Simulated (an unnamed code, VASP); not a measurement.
**Two plane-wave programs on La4ZrO**

Contents of INCAR:

```
ALGO     = Normal         # electronic algorithm
EDIFF    = 1E-7           # SCF threshold, eV
EDIFFG   = -0.04          # ionic threshold
ENCUT    = 600            # plane-wave cutoff, eV
GGA      = PE             # functional
IBRION   = 2              # ionic algorithm
ISIF     = 3              # what is computed and relaxed
ISMEAR   = 0              # smearing method
LASPH    = T              # aspherical terms in the spheres
LCHARG   = F              # write CHGCAR
LREAL    = F              # projectors in reciprocal space
LWAVE    = F              # write WAVECAR
NELM     = 60             # most SCF steps
NSW      = 90             # ionic steps
PREC     = Accurate       # precision mode
SIGMA    = 0.1            # smearing width, eV
```

KPOINTS

```
k-points
0
Gamma
  4 4 4
```

File POSCAR:

```
La4ZrO
1.0
    0.0000000000      4.1000610100      4.1000610100
    4.1000610100      0.0000000000      4.1000610100
    4.1000610100      4.1000610100      0.0000000000
La Zr O
4 1 1
Direct
    0.8776099700      0.3741300100      0.3741300100
    0.3741300100      0.3741300100      0.3741300100
    0.3741300100      0.8776099700      0.3741300100
    0.3741300100      0.3741300100      0.8776099700
    0.7500000000      0.7500000000      0.7500000000
    0.0000000000      0.0000000000      0.0000000000
```

Input for the unnamed code:

```yaml
crystal:
  lattice:
    - [0.0, 4.10006101, 4.10006101]
    - [4.10006101, 0.0, 4.10006101]
    - [4.10006101, 4.10006101, 0.0]
  atoms:
    - { symbol: La, position: [0.87760997, 0.37413001, 0.37413001] }
    - { symbol: La, position: [0.37413001, 0.37413001, 0.37413001] }
    - { symbol: La, position: [0.37413001, 0.87760997, 0.37413001] }
    - { symbol: La, position: [0.37413001, 0.37413001, 0.87760997] }
    - { symbol: Zr, position: [0.75, 0.75, 0.75] }
    - { symbol: O, position: [0.0, 0.0, 0.0] }
basis:
  ecutwfc: 420
kpoints:
  mp_grid: { grid: [4, 4, 4] }
hamiltonian:
  xc: pbe
scf:
  occupations: { method: gaussian, width: 0.1 }
  lower_state_search: "off"
output:
  forces: true
  stress: true
  eigenvalues: true
relax:
  adjacent_minimum: "off"
  f_tol: 0.04
  max_steps: 70
  cell: { stress_tol: 0.4 }
```

Change from the starting cell: species swapped into the YbCdCu4 type (F-43m, No. 216).

Alike in both runs: task relaxation of cell and atoms; functional PBE; k mesh 4 × 4 × 4; occupations gaussian, width 0.1 eV; no spin polarisation.

|  | VASP | unnamed code |
| --- | --- | --- |
| version | VASP 6.6.1 | unnamed code |
| potentials or method | VASP PAW PBE potentials, release 64 (La, Zr_sv, O), cutoff 600 eV | scalar-relativistic, plane waves, PAW |
| valence electrons in the cell | 62 | 62 |

```csv
,VASP,unnamed code,unnamed code less VASP
"gap on the k mesh at the Fermi level, each at its own relaxed structure (eV)",none,none,-
relaxed volume (Å³/atom),30.07,30.05,-0.013
relaxed length of the cell vector where the two differ most in proportion (Å),6.342,6.341,-0.0009
```

A gap of «none» marks a metal or a gap that the smearing closes.

Spin-orbit coupling is off throughout. Noted on VASP's run: the volume moved by over 15 %.

Cost of the runs:

- unnamed code: 83 s of wall time on 1 thread of an Intel Xeon at 2.5 GHz (Skylake/Cascade Lake), started by `dft run input.yaml --threads 1 --pin off --max-ram 2560MiB --backend cpu --events-out ev --progress --plain --runs-dir out`.

Each time is that of a single run on a shared host, so it is rough. The unnamed code's time covers its whole relaxation, of 7 steps. The unnamed code was a development build.
